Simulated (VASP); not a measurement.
# HC8Cl in VASP: a series of runs

The runs below take HC8Cl through single point, with PBE+D3(BJ).

Program: VASP 6.6.1. These are calculated values, not measurements. Logs are shortened: lines on timing, memory, paths and dates and some standing lists are left out, and cuts for length are marked.

### Step 1. The cell of the first run

The cell holds a slab with vacuum, 10 atoms: a = 4.931 Å, b = 4.931 Å, c = 18.000 Å, α = 90.00°, β = 90.00°, γ = 120.00°.

### Step 2. Single point, PBE+D3(BJ)

INCAR

```
SYSTEM = HC8Cl
PREC = Accurate
ENCUT = 520
EDIFF = 1E-6
ISMEAR = 0
SIGMA = 0.1
LREAL = .FALSE.
LASPH = .TRUE.
NELM = 120
ALGO = Normal
ISIF = 2
LWAVE = .FALSE.
LCHARG = .FALSE.
LDIPOL = .TRUE.
IDIPOL = 3
DIPOL = 0.5 0.5 0.242
GGA = PE
IVDW = 12
NBANDS = 31
GGA_COMPAT = .FALSE.
NELMDL = -8
```

KPOINTS

```
regular mesh
0
G
  6 6 1
  0 0 0
```

POSCAR

```
HC8Cl
1.0
    4.9314011751      0.0000000000      0.0000000000
   -2.4657005876      4.2707186939      0.0000000000
    0.0000000000      0.0000000000     18.0000000000
C Cl H
8 1 1
Direct
    0.1666666667      0.3333333333      0.2222222222
    0.1666666667      0.8333333333      0.2222222222
    0.6666666667      0.3333333333      0.2222222222
    0.6666666667      0.8333333333      0.2222222222
    0.3333333333      0.1666666667      0.2222222222
    0.3333333333      0.6666666667      0.2222222222
    0.8333333333      0.1666666667      0.2222222222
    0.8333333333      0.6666666667      0.2222222222
    0.0206635381      0.3333333333      0.3200000000
    0.3126697953      0.3333333333      0.3200000000
```

Potentials or basis: VASP PAW PBE potentials, release 64 (C, Cl, H).

Started as:

```console
$ cat potpaw_PBE.64/C/POTCAR potpaw_PBE.64/Cl/POTCAR potpaw_PBE.64/H/POTCAR > POTCAR
$ mpirun -np 1 vasp_std > vasp.out
```

OUTCAR:

```text
SYSTEM = HC8Cl
   PREC = Accurate
   ENCUT = 520
   EDIFF = 1E-6
   ISMEAR = 0
   LREAL = .FALSE.
   LASPH = .TRUE.
   NELM = 120
   ISIF = 2
   GGA = PE
   IVDW = 12
   NELMDL = -8
 IVDW          = 12

 ion  position               nearest neighbor table
   1  0.167  0.333  0.222-   5 1.42   7 1.42   6 1.42   9 1.90
   2  0.167  0.833  0.222-   6 1.42   8 1.42   5 1.42
   3  0.667  0.333  0.222-   7 1.42   5 1.42   8 1.42
   4  0.667  0.833  0.222-   8 1.42   6 1.42   7 1.42
   5  0.333  0.167  0.222-   1 1.42   3 1.42   2 1.42
   6  0.333  0.667  0.222-   2 1.42   4 1.42   1 1.42
   7  0.833  0.167  0.222-   3 1.42   1 1.42   4 1.42   9 1.97
   8  0.833  0.667  0.222-   4 1.42   2 1.42   3 1.42
   9  0.021  0.333  0.320-  10 1.44   1 1.90   7 1.97
  10  0.313  0.333  0.320-   9 1.44

  LATTYP: Found a hexagonal cell.
 ALAT       =     4.9314011751
 C/A-ratio  =     3.6500782153

  Lattice vectors:

 A1 = (   4.9314011751,   0.0000000000,   0.0000000000)
 A2 = (  -2.4657005876,   4.2707186939,   0.0000000000)
 A3 = (   0.0000000000,   0.0000000000,  18.0000000000)

Analysis of symmetry for initial positions (statically):
=====================================================================
 Subroutine PRICEL returns:
 Original cell was already a primitive cell.

 Routine SETGRP: Setting up the symmetry group for a
 hexagonal supercell.

 Subroutine GETGRP returns: Found  1 space group operations
 (whereof  1 operations were pure point group operations)
 out of a pool of 24 trial point group operations.

The static configuration has the point symmetry C_1 .

Analysis of symmetry for dynamics (positions and initial velocities):
=====================================================================
 Subroutine PRICEL returns:
 Original cell was already a primitive cell.

 Routine SETGRP: Setting up the symmetry group for a
 hexagonal supercell.

 Subroutine GETGRP returns: Found  1 space group operations
 (whereof  1 operations were pure point group operations)
 out of a pool of 24 trial point group operations.

The dynamic configuration has the point symmetry C_1 .

 Subroutine INISYM returns: Found  1 space group operations
 (whereof  1 operations are pure point group operations),
 and found     1 'primitive' translations

----------------------------------------------------------------------------------------

                                     Primitive cell

  volume of cell :     379.0913

  direct lattice vectors                    reciprocal lattice vectors
     4.931401175  0.000000000  0.000000000     0.202782123  0.117076313  0.000000000
    -2.465700588  4.270718694  0.000000000     0.000000000  0.234152627  0.000000000
     0.000000000  0.000000000 18.000000000     0.000000000  0.000000000  0.055555556

  length of vectors
     4.931401175  4.931401175 18.000000000     0.234152627  0.234152627  0.055555556

  position of ions in fractional coordinates (direct lattice)
     0.166666667  0.333333333  0.222222222
     0.166666667  0.833333333  0.222222222
     0.666666667  0.333333333  0.222222222
     0.666666667  0.833333333  0.222222222
     0.333333333  0.166666667  0.222222222
     0.333333333  0.666666667  0.222222222
     0.833333333  0.166666667  0.222222222
     0.833333333  0.666666667  0.222222222
     0.020663538  0.333333333  0.320000000
     0.312669795  0.333333333  0.320000000

  ion indices of the primitive-cell ions
   primitive index   ion index
                 1           1
                 2           2
                 3           3
                 4           4
                 5           5
                 6           6
                 7           7
                 8           8
                 9           9
                10          10

----------------------------------------------------------------------------------------

 KPOINTS: regular mesh

Automatic generation of k-mesh.
 Grid dimensions read from file:
 generate k-points for:    6    6    1

 Generating k-lattice:

  Cartesian coordinates                     Fractional coordinates (reciprocal lattice)
     0.033797021  0.019512719  0.000000000     0.166666667 -0.000000000  0.000000000
     0.000000000  0.039025438  0.000000000     0.000000000  0.166666667  0.000000000
     0.000000000  0.000000000  0.055555556     0.000000000  0.000000000  1.000000000

  Length of vectors
     0.039025438  0.039025438  0.055555556

  Shift w.r.t. Gamma in fractional coordinates (k-lattice)
     0.000000000  0.000000000  0.000000000

 Subroutine IBZKPT returns following result:
 ===========================================

 Found     20 irreducible k-points:

 Following reciprocal coordinates:
            Coordinates               Weight
  0.000000  0.000000  0.000000      1.000000
  0.166667  0.000000  0.000000      2.000000
  0.000000  0.166667  0.000000      2.000000
 -0.166667  0.166667  0.000000      2.000000
  0.333333 -0.000000  0.000000      2.000000
  0.000000  0.333333  0.000000      2.000000
[... 12 lines left out ...]
  0.500000 -0.166667  0.000000      2.000000
  0.333333  0.333333  0.000000      2.000000
   k-points           NKPTS =     20   k-points in BZ     NKDIM =     20   number of bands    NBANDS=     31
   number of dos      NEDOS =    301   number of ions     NIONS =     10
   total plane-waves  NPLWV = 224000
   dimension x,y,z NGX =    40 NGY =   40 NGZ =  140
   dimension x,y,z NGXF=    80 NGYF=   80 NGZF=  280
   ions per type =               8   1   1
   NGX,Y,Z   is equivalent  to a cutoff of  13.48, 13.48, 12.93 a.u.
   NGXF,Y,Z  is equivalent  to a cutoff of  26.97, 26.97, 25.86 a.u.
 SYSTEM =  HC8Cl
   PREC   = accura    normal or accurate (medium, high low for compatibility)
   ISTART =      0    job   : 0-new  1-cont  2-samecut
   ICHARG =      2    charge: 1-file 2-atom 10-const
   ISPIN  =      1    spin polarized calculation?
   LNONCOLLINEAR =      F non collinear calculations
   LSORBIT =      F    spin-orbit coupling
   LASPH  =      T    aspherical Exc in radial PAW
   ENCUT  =  520.0 eV  38.22 Ry    6.18 a.u.   9.17  9.17 33.47*2*pi/ulx,y,z
   NELM   =    120;   NELMIN=  2; NELMDL= -8     # of ELM steps
   EDIFF  = 0.1E-05   stopping-criterion for ELM
   LREAL  =      F    real-space projection
[... 7 lines left out ...]
   TEBEG  =    0.0;   TEEND  =   0.0 temperature during run
   PSTRESS=    0.0 pullay stress
   NELECT =      40.0000    total number of electrons
   NUPDOWN=      -1.0000    fix difference up-down
   EMIN   =  10.00;   EMAX   =-10.00  energy-range for DOS
   EFERMI =   0.00;   METHOD = LEGACY
   ISMEAR =     0;   SIGMA  =   0.10  broadening in eV -4-tet -1-fermi 0-gaus
   EFERMI_NEDOS =   21; number of points for ismear=-14 and -15
   IALGO  =     38    algorithm
   IMIX   =      4    mixing-type and parameters
     AMIX     =   0.40;   BMIX     =  1.00
     AMIX_MAG =   1.60;   BMIX_MAG =  1.00
  volume/ion in A,a.u.               =      37.91       255.82
  Fermi-wavevector in a.u.,A,eV,Ry     =   0.773595  1.461882  8.142392  0.598449
  Thomas-Fermi vector in A             =   1.875472
   LORBIT       =      0    0 simple, 1 ext, 2 COOP (PROOUT), +10 PAW based schemes
   GGA     = PE    functional components
   LHFCALC =     F    Hartree Fock is set to
   AEXX    =    0.0000 exact exchange contribution
   IVDW    =    12    specifies the selected vdW correction
   LEPSILON=     F    determine dielectric tensor
   LRPA    =     F    only Hartree local field effects (RPA)
 non-spin polarized calculation
 Gauss-broadening in eV      SIGMA  =   0.10
  energy-cutoff  :      520.00
  volume of cell :      379.09
 maximum number of plane-waves:     10258
 NGX is ok and might be reduce to    40
   NGX = 19   NGY = 19   NGZ = 67

 dipolmoment           0.000000      0.000000      0.000004 electrons x Angstroem

 number of electron      39.9999997 magnetization

 dipolmoment           0.000000      0.000000     -0.042205 electrons x Angstroem

 Free energy of the ion-electron system (eV)
  ---------------------------------------------------
  ext. energy  EPLUGINS =         0.00000000
  ---------------------------------------------------
  free energy    TOTEN  =       -73.28358395 eV

  energy without entropy =      -73.28163088  energy(sigma->0) =      -73.28260741

 E-fermi :  -1.5680     XC(G=0):  -3.0508

 val. band max:       -1.6940452128   @ k =   0.3333   0.1667   0.0000
 cond. band min:      -1.4566287281   @ k =   0.3333   0.1667   0.0000
 fundamental gap:      0.2374164846
 Fermi energy:        -1.5679825636

 k-point     1 :       0.0000    0.0000    0.0000
  band No.  band energies     occupation
      1     -23.2698      2.00000
      2     -19.9259      2.00000
      3     -17.0142      2.00000
      4     -16.5422      2.00000
      5     -16.4786      2.00000
      6     -15.7994      2.00000
[... 23 lines left out ...]
     30       4.5116      0.00000
     31       4.5709      0.00000

 k-point     2 :       0.1667    0.0000    0.0000
  band No.  band energies     occupation
      1     -23.1750      2.00000
      2     -20.0074      2.00000
      3     -17.8283      2.00000
      4     -17.0147      2.00000
      5     -16.7782      2.00000
      6     -15.2582      2.00000
[... 23 lines left out ...]
     30       4.6860      0.00000
     31       5.1635      0.00000

 k-point     3 :       0.0000    0.1667    0.0000
  band No.  band energies     occupation
      1     -23.1822      2.00000
      2     -19.9768      2.00000
      3     -17.6670      2.00000
      4     -17.2570      2.00000
      5     -16.8419      2.00000
      6     -15.1343      2.00000
[... 567 lines left out ...]
     30       4.7762      0.00000
     31       5.1412      0.00000

 k-point    20 :       0.3333    0.3333    0.0000
  band No.  band energies     occupation
      1     -22.7753      2.00000
      2     -19.9316      2.00000
      3     -19.7187      2.00000
      4     -18.2983      2.00000
      5     -15.1643      2.00000
      6     -14.9922      2.00000
[... 23 lines left out ...]
     30       4.5681      0.00000
     31       4.7065      0.00000

------------------------ aborting loop because EDIFF is reached ----------------------------------------

 vacuum level on the upper side and lower side of the slab       (xc-potential included)        -0.200         0.170

 Edisp (eV)   -0.95819

 E8    (eV) :    -0.3007

  FORCE on cell =-STRESS in cart. coord.  units (eV):
  Direction    XX          YY          ZZ          XY          YZ          ZX
  --------------------------------------------------------------------------------------
  -------------------------------------------------------------------------------------
  Total       3.35734     4.23077    23.29914     2.86047     0.28268     0.10385
  in kB      14.18932    17.88076    98.47064    12.08937     1.19472     0.43891
  external pressure =       43.51 kB  Pullay stress =        0.00 kB

 VOLUME and BASIS-vectors are now :
 -----------------------------------------------------------------------------
  energy-cutoff  :      520.00
  volume of cell :      379.09
      direct lattice vectors                 reciprocal lattice vectors
     4.931401175  0.000000000  0.000000000     0.202782123  0.117076313  0.000000000
    -2.465700588  4.270718694  0.000000000     0.000000000  0.234152627  0.000000000
     0.000000000  0.000000000 18.000000000     0.000000000  0.000000000  0.055555556

 POSITION                                       TOTAL-FORCE (eV/Angst)
 -----------------------------------------------------------------------------------
      0.00000      1.42357      4.00000         2.080758      0.941523     -4.489043
     -1.23285      3.55893      4.00000        -0.230934     -0.324912     -0.372864
      2.46570      1.42357      4.00000        -0.494332      0.302054     -0.904459
      1.23285      3.55893      4.00000        -0.265114      0.018654     -0.618741
      1.23285      0.71179      4.00000         0.435936     -0.301554     -0.632583
     -0.00000      2.84715      4.00000         0.201513      1.503042     -2.188093
      3.69855      0.71179      4.00000        -2.331854     -2.586792     -4.027141
      2.46570      2.84715      4.00000         0.545203      0.286960     -0.047761
     -0.72000      1.42357      5.76000         1.553550      0.365231     11.936199
      0.72000      1.42357      5.76000        -1.494727     -0.204208      1.344486
 -----------------------------------------------------------------------------------
    total drift:                                0.000037      0.000025      0.000637

  FREE ENERGIE OF THE ION-ELECTRON SYSTEM (eV)
  ---------------------------------------------------
  free  energy   TOTEN  =       -74.2417741530 eV

  energy  without entropy=      -74.2398210754  energy(sigma->0) =      -74.24079761

 vacuum level on the upper side and lower side of the slab         2.112         2.478
```

It took 16 min on 1 thread of Intel Xeon 8259CL, shared host; peak memory 0.63 GiB.

Results:

```yaml
Free_energy: -74.2418 eV
Largest_force: 12.042 eV/Å
Band_gap_on_the_k_mesh: 0.24 eV
Dispersion_energy_per_atom: -0.096 eV
```

Forces on the atoms (eV/Å):
```
C    2.081  0.942 -4.489
C   -0.231 -0.325 -0.373
C   -0.494  0.302 -0.904
C   -0.265  0.019 -0.619
C    0.436 -0.302 -0.633
C    0.202  1.503 -2.188
C   -2.332 -2.587 -4.027
C    0.545  0.287 -0.048
Cl   1.554  0.365 11.936
H   -1.495 -0.204  1.344
```

### Step 3. Single point, PBE+D3(BJ)

INCAR

```
SYSTEM = HC8Cl
PREC     = Accurate       ! precision mode
ENCUT    = 520            ! plane-wave cutoff, eV
EDIFF    = 1E-6           ! SCF threshold, eV
ISMEAR   = 0              ! smearing method
SIGMA    = 0.1            ! smearing width, eV
LREAL    = .False.        ! projectors in reciprocal space
LASPH    = .True.         ! aspherical terms in the spheres
NELM     = 120            ! most SCF steps
ALGO     = Normal         ! electronic algorithm
ISIF     = 2              ! what is computed and relaxed
LWAVE    = .False.        ! write WAVECAR
LCHARG   = .False.        ! write CHGCAR
LDIPOL   = .True.       
IDIPOL   = 3            
DIPOL    = 0.5 0.5 0.238
GGA      = PE             ! functional
IVDW     = 12             ! dispersion correction
NBANDS   = 31             ! bands
GGA_COMPAT= .False.      
NELMDL   = -8
```

KPOINTS

```
regular mesh
0
Gamma
  6 6 1
  0 0 0
```

Edit POSCAR of step 2 so:

```diff
@@ -16,3 +16,3 @@
     0.8333333333      0.6666666667      0.2222222222
-    0.0206635381      0.3333333333      0.3200000000
-    0.3126697953      0.3333333333      0.3200000000
+   -0.0626799145      0.3333333333      0.3022222222
+    0.3960132479      0.3333333333      0.3022222222
```

Potentials or basis: VASP PAW PBE potentials, release 64 (C, Cl, H).

Started as:

```console
$ cat potpaw_PBE.64/C/POTCAR potpaw_PBE.64/Cl/POTCAR potpaw_PBE.64/H/POTCAR > POTCAR
$ mpirun -np 1 vasp_std > vasp.out
```

Wall time 16 min (1 thread of Intel Xeon 8259CL, shared host); peak memory 0.61 GiB.

It converged, with:

| Item | Value |
| --- | --- |
| Free energy | -69.8100 eV |
| Largest force | 16.800 eV/Å |
| Band gap on the k mesh | 0.07 eV (least direct gap 0.35 eV) |
| Dispersion energy per atom | -0.097 eV |

Forces on the atoms (eV/Å):
```
C    3.257  1.874 -4.495
C   -0.006 -0.495 -0.878
C   -3.184  2.273 -4.605
C   -0.158 -3.201 -0.543
C    0.382 -0.176  0.972
C    0.816  2.826 -2.275
C   -0.783 -2.841 -4.264
C   -0.531  1.394 -1.709
Cl   0.242 -1.084 16.763
H   -0.034 -0.571  1.033
```

Levels at points of the mesh, in eV from the valence-band top:
| k point | band 16 | band 17 | band 18 | band 19 | band 20 | band 21 | band 22 | band 23 | band 24 | band 25 |
| --- | --- | --- | --- | --- | --- | --- | --- | --- | --- | --- |
| (0.00, 0.00, 0.00) | -4.35 | -4.14 | -3.95 | -1.35 | -1.15 | 1.02 | 1.18 | 1.32 | 2.94 | 3.34 |
| (0.50, 0.00, 0.00) | -6.14 | -4.44 | -3.45 | -2.17 | -0.29 | 0.31 | 1.88 | 3.10 | 4.92 | 5.00 |
| (0.00, 0.50, 0.00) | -5.71 | -5.54 | -3.56 | -1.17 | -0.39 | 0.92 | 1.84 | 2.93 | 3.88 | 4.68 |
| (0.50, 0.50, 0.00) | -5.98 | -4.40 | -3.49 | -2.04 | -0.20 | 0.15 | 1.98 | 3.22 | 4.76 | 4.90 |

### Step 4. Single point, PBE+D3(BJ)

INCAR

```
ALGO = Normal ; DIPOL = 0.5 0.5 0.242
EDIFF = 1E-6 ; ENCUT = 520
GGA = PE ; GGA_COMPAT = F
IDIPOL = 3 ; ISIF = 2
ISMEAR = 0 ; IVDW = 12
LASPH = T ; LCHARG = F
LDIPOL = T ; LREAL = F
LWAVE = F ; NBANDS = 31
NELM = 120 ; NELMDL = -8
PREC = Accurate ; SIGMA = 0.1
```

KPOINTS

```
k-points
0
Gamma
  6 6 1
```

Edit POSCAR of step 3 so:

```diff
@@ -16,3 +16,3 @@
     0.8333333333      0.6666666667      0.2222222222
-   -0.0626799145      0.3333333333      0.3022222222
-    0.3960132479      0.3333333333      0.3022222222
+   -0.0973556576      0.3333333333      0.3200000000
+    0.4306889909      0.3333333333      0.3200000000
```

Started as:

```console
$ cat potpaw_PBE.64/C/POTCAR potpaw_PBE.64/Cl/POTCAR potpaw_PBE.64/H/POTCAR > POTCAR
$ mpirun -np 1 vasp_std > vasp.out
```

Wall time 17 min (1 thread of Intel Xeon 8259CL, shared host); peak memory 0.63 GiB.

Results (log left out):

- Free energy: -73.5946 eV
- Largest force: 7.457 eV/Å
- Band gap on the k mesh: 0.10 eV (least direct gap 0.19 eV)
- Dispersion energy per atom: -0.100 eV

Forces on the atoms (eV/Å):
```
C    1.782  1.490 -2.210
C    0.016 -0.547 -0.619
C   -2.080  1.471 -2.402
C    0.050 -1.343 -0.539
C   -0.018  0.073  0.823
C    0.044  0.722 -1.052
C    0.347 -1.504 -0.481
C   -0.144  1.081 -1.315
Cl  -0.107 -1.039  7.383
H    0.109 -0.404  0.413
```

Levels at points of the mesh, in eV from the valence-band top:
| k point | band 16 | band 17 | band 18 | band 19 | band 20 | band 21 | band 22 | band 23 | band 24 | band 25 |
| --- | --- | --- | --- | --- | --- | --- | --- | --- | --- | --- |
| (0.00, 0.00, 0.00) | -3.57 | -3.52 | -3.25 | -1.34 | -0.99 | 0.26 | 1.41 | 1.57 | 2.83 | 3.62 |
| (0.50, 0.00, 0.00) | -5.38 | -3.87 | -3.19 | -1.72 | -0.23 | 0.28 | 2.10 | 2.99 | 5.37 | 5.48 |
| (0.00, 0.50, 0.00) | -5.15 | -4.74 | -3.08 | -1.37 | -0.50 | 0.10 | 2.33 | 2.83 | 5.32 | 5.56 |
| (0.50, 0.50, 0.00) | -5.30 | -3.90 | -3.16 | -1.82 | 0.00 | 0.19 | 1.99 | 2.95 | 5.39 | 5.48 |

### Step 5. Summary

| cell | gap on the mesh (eV) | largest force (eV/Å) |
| --- | --- | --- |
| as given, atomic positions A | 0.24 | 12.04 |
| as given, atomic positions B | 0.07 | 16.80 |
| as given, atomic positions C | 0.10 | 7.46 |

Alike in all rows: task single point; level PBE+D3(BJ); potentials or basis VASP PAW PBE potentials, release 64 (C, Cl, H); no spin polarisation; k mesh 6 × 6 × 1; cutoff (eV) 520; smearing gaussian 0.1 eV.

Total energies depend on the potentials used, so only differences within one code and one set of settings carry meaning.
